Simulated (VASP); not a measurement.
# Li2AlO2 (Amm2) in VASP: single point with PBE

Aim: the single point of Li2AlO2 with PBE.

All numbers are computed with VASP 6.6.1; they aren't measurements. Logs are shortened: lines on timing, memory, paths and dates and some standing lists are left out, and cuts for length are marked.

**1. The cell of the first run**

Symmetry: Amm2, No. 38, orthorhombic system. Conventional cell: a = 3.875 Å, b = 5.219 Å, c = 5.528 Å, α = 90.00°, β = 90.00°, γ = 90.00°. Within 3.1 Å of Li (site symmetry mm2) lie 4 O at 2.31 Å and 2 Li at 2.33 Å and 2 Al at 2.58 Å. Within 2.7 Å of Li (site symmetry mm2) lie 4 O at 1.87 to 1.94 Å and 2 Li at 2.33 Å and 3 Al at 2.54 to 2.62 Å. Al (site symmetry mm2) has 4 O at 1.86 to 1.95 Å and 5 Li at 2.54 to 2.62 Å within 2.7 Å. O (site symmetry m) has 2 Al at 1.86 to 1.95 Å and 4 Li at 1.87 to 2.31 Å and 1 O at 2.49 Å within 2.5 Å.

The cell was generated, and may not be a known phase.

**2. Single point, PBE**

INCAR

```
ALGO = Normal
EDIFF = 1E-6
ENCUT = 750
GGA = PE
GGA_COMPAT = False
ISIF = 2
ISMEAR = 0
LASPH = True
LCHARG = False
LREAL = False
LWAVE = False
NBANDS = 18
NELM = 120
PREC = Accurate
SIGMA = 0.2
```

KPOINTS

```
k-points
0
Gamma
  5 4 4
```

POSCAR

```
Li2AlO2
1.0
    3.8750591270      0.0000000000      0.0000000000
    0.0000000000      2.6092747531      2.7640622016
    0.0000000000     -2.6092747531      2.7640622016
Li Al O
2 1 2
Direct
    0.0000000000      0.2472524691      0.2472524691
    0.5000000000      0.0134761749      0.0134761749
    0.5000000000      0.5544495883      0.5544495883
    0.5000000000      1.0455860483      0.5217861194
    0.5000000000      0.5217861194      1.0455860483
```

Potentials or basis: VASP PAW PBE potentials, release 64 (Li_sv, Al, O).

On the command line:

```sh
> cat potpaw_PBE.64/Li_sv/POTCAR potpaw_PBE.64/Al/POTCAR potpaw_PBE.64/O/POTCAR > POTCAR
> mpirun -np 1 vasp_std > vasp.out
```

OUTCAR:

```text
EDIFF = 1E-6
   ENCUT = 750
   GGA = PE
   ISIF = 2
   ISMEAR = 0
   LASPH = True
   LREAL = False
   NELM = 120
   PREC = Accurate

 ion  position               nearest neighbor table
   1  0.000  0.247  0.247-   2 2.33   2 2.33   3 2.58   3 2.58
   2  0.500  0.013  0.013-   4 1.87   5 1.87   5 1.94   4 1.94   1 2.33   1 2.33   3 2.54   3 2.62
                             3 2.62
   3  0.500  0.554  0.554-   4 1.86   5 1.86   5 1.95   4 1.95   2 2.54   1 2.58   1 2.58   2 2.62
                             2 2.62
   4  0.500  0.046  0.522-   3 1.86   2 1.87   2 1.94   3 1.95
   5  0.500  0.522  0.046-   3 1.86   2 1.87   2 1.94   3 1.95

  LATTYP: Found a base centered orthorhombic cell.
 ALAT       =     5.2185495062
 B/A-ratio  =     1.0593220198
 C/A-ratio  =     0.7425548272

  Lattice vectors:

 A1 = (   0.0000000000,   2.6092747531,  -2.7640622016)
 A2 = (   0.0000000000,   2.6092747531,   2.7640622016)
 A3 = (   3.8750591270,   0.0000000000,   0.0000000000)

Analysis of symmetry for initial positions (statically):
=====================================================================
 Subroutine PRICEL returns:
 Original cell was already a primitive cell.

 Routine SETGRP: Setting up the symmetry group for a
 base centered orthorhombic supercell.

 Subroutine GETGRP returns: Found  4 space group operations
 (whereof  4 operations were pure point group operations)
 out of a pool of  8 trial point group operations.

The static configuration has the point symmetry C_2v.

Analysis of symmetry for dynamics (positions and initial velocities):
=====================================================================
 Subroutine PRICEL returns:
 Original cell was already a primitive cell.

 Routine SETGRP: Setting up the symmetry group for a
 base centered orthorhombic supercell.

 Subroutine GETGRP returns: Found  4 space group operations
 (whereof  4 operations were pure point group operations)
 out of a pool of  8 trial point group operations.

The dynamic configuration has the point symmetry C_2v.

 Subroutine INISYM returns: Found  4 space group operations
 (whereof  4 operations are pure point group operations),
 and found     1 'primitive' translations

----------------------------------------------------------------------------------------

                                     Primitive cell

  volume of cell :      55.8954

  direct lattice vectors                    reciprocal lattice vectors
     3.875059127  0.000000000  0.000000000     0.258060578  0.000000000  0.000000000
     0.000000000  2.609274753  2.764062202     0.000000000  0.191624128  0.180893180
     0.000000000 -2.609274753  2.764062202     0.000000000 -0.191624128  0.180893180

  length of vectors
     3.875059127  3.801099129  3.801099129     0.258060578  0.263518783  0.263518783

  position of ions in fractional coordinates (direct lattice)
     0.000000000  0.247252469  0.247252469
     0.500000000  0.013476175  0.013476175
     0.500000000  0.554449588  0.554449588
     0.500000000  0.045586048  0.521786119
     0.500000000  0.521786119  0.045586048

  ion indices of the primitive-cell ions
   primitive index   ion index
                 1           1
                 2           2
                 3           3
                 4           4
                 5           5

----------------------------------------------------------------------------------------

 KPOINTS: k-points

Automatic generation of k-mesh.
 Grid dimensions read from file:
 generate k-points for:    5    4    4

 Generating k-lattice:

  Cartesian coordinates                     Fractional coordinates (reciprocal lattice)
     0.051612116  0.000000000  0.000000000     0.200000000  0.000000000  0.000000000
     0.000000000  0.047906032  0.045223295     0.000000000  0.250000000  0.000000000
     0.000000000 -0.047906032  0.045223295     0.000000000  0.000000000  0.250000000

  Length of vectors
     0.051612116  0.065879696  0.065879696

  Shift w.r.t. Gamma in fractional coordinates (k-lattice)
     0.000000000  0.000000000  0.000000000

 Subroutine IBZKPT returns following result:
 ===========================================

 Found     21 irreducible k-points:

 Following reciprocal coordinates:
            Coordinates               Weight
  0.000000  0.000000  0.000000      1.000000
  0.200000  0.000000  0.000000      2.000000
  0.400000  0.000000  0.000000      2.000000
  0.000000  0.250000  0.000000      4.000000
  0.200000  0.250000  0.000000      8.000000
  0.400000  0.250000  0.000000      8.000000
[... 13 lines left out ...]
  0.200000  0.500000  0.500000      2.000000
  0.400000  0.500000  0.500000      2.000000
   k-points           NKPTS =     21   k-points in BZ     NKDIM =     21   number of bands    NBANDS=     18
   number of dos      NEDOS =    301   number of ions     NIONS =      5
   total plane-waves  NPLWV =  46656
   dimension x,y,z NGX =    36 NGY =   36 NGZ =   36
   dimension x,y,z NGXF=    72 NGYF=   72 NGZF=   72
   ions per type =               2   1   2
   NGX,Y,Z   is equivalent  to a cutoff of  15.44, 15.75, 15.75 a.u.
   NGXF,Y,Z  is equivalent  to a cutoff of  30.89, 31.49, 31.49 a.u.
 SYSTEM =  unknown system
   PREC   = accura    normal or accurate (medium, high low for compatibility)
   ISTART =      0    job   : 0-new  1-cont  2-samecut
   ICHARG =      2    charge: 1-file 2-atom 10-const
   ISPIN  =      1    spin polarized calculation?
   LNONCOLLINEAR =      F non collinear calculations
   LSORBIT =      F    spin-orbit coupling
   LASPH  =      T    aspherical Exc in radial PAW
   ENCUT  =  750.0 eV  55.12 Ry    7.42 a.u.   8.65  8.49  8.49*2*pi/ulx,y,z
   NELM   =    120;   NELMIN=  2; NELMDL= -5     # of ELM steps
   EDIFF  = 0.1E-05   stopping-criterion for ELM
   LREAL  =      F    real-space projection
   EDIFFG = 0.1E-04   stopping-criterion for IOM
   NSW    =      0    number of steps for IOM
   IBRION =     -1    ionic relax: 0-MD 1-quasi-New 2-CG
   NFREE  =      0    steps in history (QN), initial steepest desc. (CG)
   ISIF   =      2    stress and relaxation
   ISYM   =      2    0-nonsym 1-usesym 2-fastsym
   POTIM  = 0.5000    time-step for ionic-motion
   TEBEG  =    0.0;   TEEND  =   0.0 temperature during run
   PSTRESS=    0.0 pullay stress
   NELECT =      21.0000    total number of electrons
   NUPDOWN=      -1.0000    fix difference up-down
   EMIN   =  10.00;   EMAX   =-10.00  energy-range for DOS
   EFERMI =   0.00;   METHOD = LEGACY
   ISMEAR =     0;   SIGMA  =   0.20  broadening in eV -4-tet -1-fermi 0-gaus
   EFERMI_NEDOS =   21; number of points for ismear=-14 and -15
   IALGO  =     38    algorithm
   IMIX   =      4    mixing-type and parameters
     AMIX     =   0.40;   BMIX     =  1.00
     AMIX_MAG =   1.60;   BMIX_MAG =  1.00
  volume/ion in A,a.u.               =      11.18        75.44
  Fermi-wavevector in a.u.,A,eV,Ry     =   1.181288  2.232311 18.986145  1.395442
  Thomas-Fermi vector in A             =   2.317565
   LORBIT       =      0    0 simple, 1 ext, 2 COOP (PROOUT), +10 PAW based schemes
   GGA     = PE    functional components
   LHFCALC =     F    Hartree Fock is set to
   AEXX    =    0.0000 exact exchange contribution
   IVDW    =     0    specifies the selected vdW correction
   LEPSILON=     F    determine dielectric tensor
   LRPA    =     F    only Hartree local field effects (RPA)
 non-spin polarized calculation
 Gauss-broadening in eV      SIGMA  =   0.20
  energy-cutoff  :      750.00
  volume of cell :       55.90
 maximum number of plane-waves:      2635
 NGX is ok and might be reduce to    36

 number of electron      21.0000006 magnetization

 Free energy of the ion-electron system (eV)
  ---------------------------------------------------
  ext. energy  EPLUGINS =         0.00000000
  ---------------------------------------------------
  free energy    TOTEN  =       -26.00263507 eV

  energy without entropy =      -25.97990223  energy(sigma->0) =      -25.99126865

 E-fermi :   5.0158     XC(G=0):  -9.3485

 val. band max:        4.8838817689   @ k =   0.2000  -0.2500   0.2500
 cond. band min:       5.1121491249   @ k =   0.2000   0.5000   0.5000
 fundamental gap:      0.2282673560
 Fermi energy:         5.0157562022

 k-point     1 :       0.0000    0.0000    0.0000
  band No.  band energies     occupation
      1     -42.4712      2.00000
      2     -40.9228      2.00000
      3     -15.4151      2.00000
      4     -13.8213      2.00000
      5      -2.5813      2.00000
      6      -2.3234      2.00000
[... 10 lines left out ...]
     17      13.6464      0.00000
     18      14.1407      0.00000

 k-point     2 :       0.2000    0.0000    0.0000
  band No.  band energies     occupation
      1     -42.4705      2.00000
      2     -40.9233      2.00000
      3     -15.4028      2.00000
      4     -13.8107      2.00000
      5      -2.5847      2.00000
      6      -2.2867      2.00000
[... 10 lines left out ...]
     17      13.3186      0.00000
     18      14.6401      0.00000

 k-point     3 :       0.4000    0.0000    0.0000
  band No.  band energies     occupation
      1     -42.4693      2.00000
      2     -40.9241      2.00000
      3     -15.3827      2.00000
      4     -13.7934      2.00000
      5      -2.5822      2.00000
      6      -2.2258      2.00000
[... 10 lines left out ...]
     17      14.3211      0.00000
     18      14.8833      0.00000

 k-point     4 :       0.0000    0.2500    0.0000
  band No.  band energies     occupation
      1     -42.4709      2.00000
      2     -40.9219      2.00000
      3     -15.2193      2.00000
      4     -14.0739      2.00000
      5      -2.4653      2.00000
      6      -2.0969      2.00000
[... 10 lines left out ...]
     17      14.1902      0.00000
     18      15.1905      0.00000

 k-point     5 :       0.2000    0.2500    0.0000
  band No.  band energies     occupation
      1     -42.4702      2.00000
      2     -40.9224      2.00000
      3     -15.2080      2.00000
      4     -14.0627      2.00000
      5      -2.4324      2.00000
      6      -2.0715      2.00000
[... 10 lines left out ...]
     17      14.5762      0.00000
     18      15.1628      0.00000

 k-point     6 :       0.4000    0.2500    0.0000
  band No.  band energies     occupation
      1     -42.4690      2.00000
      2     -40.9231      2.00000
      3     -15.1896      2.00000
      4     -14.0444      2.00000
      5      -2.3738      2.00000
      6      -2.0170      2.00000
[... 10 lines left out ...]
     17      15.1928      0.00000
     18      15.5066      0.00000

 k-point     7 :       0.0000    0.5000    0.0000
  band No.  band energies     occupation
      1     -42.4706      2.00000
      2     -40.9210      2.00000
      3     -14.8488      2.00000
      4     -14.4986      2.00000
      5      -2.5126      2.00000
      6      -1.5238      2.00000
[... 10 lines left out ...]
     17      14.3658      0.00000
     18      15.8664      0.00000

 k-point     8 :       0.2000    0.5000    0.0000
  band No.  band energies     occupation
      1     -42.4700      2.00000
      2     -40.9214      2.00000
      3     -14.8414      2.00000
      4     -14.4839      2.00000
      5      -2.4427      2.00000
      6      -1.5002      2.00000
[... 10 lines left out ...]
     17      14.6933      0.00000
     18      15.7522      0.00000
[... 166 lines left out ...]
     17      13.4231      0.00000
     18      15.5718      0.00000

 k-point    17 :       0.2000   -0.2500    0.2500
  band No.  band energies     occupation
      1     -42.4700      2.00000
      2     -40.9214      2.00000
      3     -14.9946      2.00000
      4     -14.2947      2.00000
      5      -3.2669      2.00000
      6      -1.0124      2.00000
[... 10 lines left out ...]
     17      13.9564      0.00000
     18      15.4009      0.00000

 k-point    18 :       0.4000   -0.2500    0.2500
  band No.  band energies     occupation
      1     -42.4688      2.00000
      2     -40.9222      2.00000
      3     -14.9758      2.00000
      4     -14.2788      2.00000
      5      -3.1360      2.00000
      6      -1.1271      2.00000
[... 10 lines left out ...]
     17      14.5429      0.00000
     18      15.3045      0.00000

 k-point    19 :       0.0000    0.5000    0.5000
  band No.  band energies     occupation
      1     -42.4701      2.00000
      2     -40.9192      2.00000
      3     -14.7621      2.00000
      4     -14.4733      2.00000
      5      -4.5831      2.00000
      6      -1.4562      2.00000
[... 10 lines left out ...]
     17      14.1475      0.00000
     18      15.7345      0.00000

 k-point    20 :       0.2000    0.5000    0.5000
  band No.  band energies     occupation
      1     -42.4695      2.00000
      2     -40.9197      2.00000
      3     -14.7580      2.00000
      4     -14.4578      2.00000
      5      -4.5028      2.00000
      6      -1.4212      2.00000
[... 10 lines left out ...]
     17      13.5854      0.00000
     18      14.8121      0.00000

 k-point    21 :       0.4000    0.5000    0.5000
  band No.  band energies     occupation
      1     -42.4684      2.00000
      2     -40.9203      2.00000
      3     -14.7514      2.00000
      4     -14.4324      2.00000
      5      -4.3650      2.00000
      6      -1.3492      2.00000
[... 10 lines left out ...]
     17      12.9909      0.00000
     18      14.8120      0.00000

------------------------ aborting loop because EDIFF is reached ----------------------------------------

  FORCE on cell =-STRESS in cart. coord.  units (eV):
  Direction    XX          YY          ZZ          XY          YZ          ZX
  --------------------------------------------------------------------------------------
  -------------------------------------------------------------------------------------
  Total        0.1421675     -0.0649289     -0.0407458      0.0000000      0.0000000      0.0000000
  in kB        4.0750684     -1.8611117     -1.1679310      0.0000000      0.0000000      0.0000000
  external PRESSURE =       0.3486752 kB  Pullay stress =       0.0000000 kB

 VOLUME and BASIS-vectors are now :
 -----------------------------------------------------------------------------
  energy-cutoff  :      750.00
  volume of cell :       55.90
      direct lattice vectors                 reciprocal lattice vectors
     3.875059127  0.000000000  0.000000000     0.258060578  0.000000000  0.000000000
     0.000000000  2.609274753  2.764062202     0.000000000  0.191624128  0.180893180
     0.000000000 -2.609274753  2.764062202     0.000000000 -0.191624128  0.180893180

 POSITION                                       TOTAL-FORCE (eV/Angst)
 -----------------------------------------------------------------------------------
      0.00000      0.00000      1.36684         0.000000      0.000000     -0.014984
      1.93753      0.00000      0.07450         0.000000      0.000000      0.015237
      1.93753      0.00000      3.06507         0.000000      0.000000      0.009789
      1.93753     -1.24254      1.56825         0.000000      0.023248     -0.005021
      1.93753      1.24254      1.56825         0.000000     -0.023248     -0.005021
 -----------------------------------------------------------------------------------
    total drift:                                0.000000      0.000002     -0.000516

  FREE ENERGIE OF THE ION-ELECTRON SYSTEM (eV)
  ---------------------------------------------------
  free  energy   TOTEN  =       -26.0026350692 eV

  energy  without entropy=      -25.9799022254  energy(sigma->0) =      -25.99126865
```

It took 27 s on 1 thread of Intel Xeon 8481C, shared host; peak memory 0.21 GiB.

What came out:

```
Free energy            : -26.0026 eV
Pressure               : 0.0 GPa
Largest force          : 0.024 eV/Å
Band gap on the k mesh : zero (an odd number of electrons rules out a gap without spin polarisation)
```

Forces on the atoms (eV/Å):
```
Li   0.000  0.000 -0.015
Li   0.000  0.000  0.015
Al   0.000  0.000  0.010
O    0.000  0.023 -0.005
O    0.000 -0.023 -0.005
```

Caveat: the k points lie up to 0.41 Å⁻¹ apart, too coarse for converged energies and pressures of a metal.

The gap in the log of VASP goes by the Fermi energy; the results here count the filled bands.